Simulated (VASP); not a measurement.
# Si4Cl (I-43m) in VASP: notebook, part 2 of 2

VASP 6.6.1. The steps go on from the part before.

## (3) Single point, PBE

The input, INCAR:

```
  PREC = Accurate
  ENCUT = 500
  EDIFF = 1E-6
  ISMEAR = 0
  SIGMA = 0.1
  LREAL = F
  LASPH = T
  NELM = 120
  ALGO = Normal
  ISIF = 2
  LWAVE = F
  LCHARG = T
  GGA = PE
  LELF = T
  LVHAR = T
  NBANDS = 20
  GGA_COMPAT = F
```

The input, KPOINTS:

```
Automatic mesh
0
Gamma
  4 4 4
```

The input, POSCAR:

```
Si4Cl
1.0
   -2.9457009300      2.9457009300      2.9457009300
    2.9457009300     -2.9457009300      2.9457009300
    2.9457009300      2.9457009300     -2.9457009300
Si Cl
4 1
Direct
    0.0000000000      0.6305807800      0.0000000000
    0.3694192200      0.3694192200      0.3694192200
    0.0000000000      0.0000000000      0.6305807800
    0.6305807800      0.0000000000      0.0000000000
    0.0000000000      0.0000000000      0.0000000000
```

Potentials or basis: VASP PAW PBE potentials, release 64 (Si, Cl).

Command:

```bash
$ cat potpaw_PBE.64/Si/POTCAR potpaw_PBE.64/Cl/POTCAR > POTCAR
$ mpirun -np 1 vasp_std > vasp.out
```

OUTCAR:

```text
PREC = Accurate
   ENCUT = 500
   EDIFF = 1E-6
   ISMEAR = 0
   LREAL = F
   LASPH = T
   NELM = 120
   ISIF = 2
   GGA = PE

 ion  position               nearest neighbor table
   1  0.000  0.631  0.000-   5 1.88   3 3.08   4 3.08   2 3.08   2 3.14   3 3.14   3 3.14   2 3.14
                             4 3.14   4 3.14
   2  0.369  0.369  0.369-   5 1.88   3 3.08   1 3.08   4 3.08   3 3.14   4 3.14   3 3.14   1 3.14
                             4 3.14   1 3.14
   3  0.000  0.000  0.631-   5 1.88   1 3.08   4 3.08   2 3.08   2 3.14   4 3.14   1 3.14   1 3.14
[... 374 lines left out ...]
  -------------------------------------------------------------------------------------
  Total       13.7135090     13.7135090     13.7135090      0.0000000      0.0000000     -0.0000000
  in kB      214.8984247    214.8984247    214.8984247      0.0000000      0.0000000     -0.0000000
  external PRESSURE =     214.8984247 kB  Pullay stress =       0.0000000 kB

 VOLUME and BASIS-vectors are now :
 -----------------------------------------------------------------------------
  energy-cutoff  :      500.00
  volume of cell :      102.24
      direct lattice vectors                 reciprocal lattice vectors
    -2.945700930  2.945700930  2.945700930     0.000000000  0.169738888  0.169738888
     2.945700930 -2.945700930  2.945700930     0.169738888  0.000000000  0.169738888
     2.945700930  2.945700930 -2.945700930     0.169738888  0.169738888  0.000000000

 POSITION                                       TOTAL-FORCE (eV/Angst)
 -----------------------------------------------------------------------------------
      1.85750     -1.85750      1.85750        -4.521354      4.521354     -4.521354
      1.08820      1.08820      1.08820         4.521354      4.521354      4.521354
      1.85750      1.85750     -1.85750        -4.521354     -4.521354      4.521354
     -1.85750      1.85750      1.85750         4.521354     -4.521354     -4.521354
      0.00000      0.00000      0.00000        -0.000000      0.000000     -0.000000
 -----------------------------------------------------------------------------------
    total drift:                                0.000001      0.000001      0.000001

  FREE ENERGIE OF THE ION-ELECTRON SYSTEM (eV)
  ---------------------------------------------------
  free  energy   TOTEN  =       -10.7041171032 eV

  energy  without entropy=      -10.6708915707  energy(sigma->0) =      -10.68750434
```

stdout:

```text
POSCAR found type information on POSCAR SiCl
 POSCAR found :  2 types and       5 ions
 scaLAPACK will be used
 LDA part: xc-table for (Slater+PW92), standard interpolation
 POSCAR, INCAR and KPOINTS ok, starting setup
 FFT: planning ... GRIDC
 FFT: planning ... GRID_SOFT
 FFT: planning ... GRID
 WAVECAR not read
 entering main loop
```

Wall time 13 s (1 thread of Intel Xeon 8481C, shared host); peak memory 0.23 GiB.

Results:

```yaml
Free_energy: -10.7041 eV
Pressure: 21.5 GPa
Largest_force: 7.831 eV/Å
Band_gap_on_the_k_mesh: zero (an odd number of electrons rules out a gap without spin polarisation)
```

Forces on the atoms (eV/Å):
```
Si  -4.521  4.521 -4.521
Si   4.521  4.521  4.521
Si  -4.521 -4.521  4.521
Si   4.521 -4.521 -4.521
Cl   0.000  0.000  0.000
```

Caveat: the k points lie up to 0.38 Å⁻¹ apart, too coarse for converged energies and pressures of a metal; an odd number of electrons without spin polarisation forces a metal; a magnetic or distorted state may lie lower.
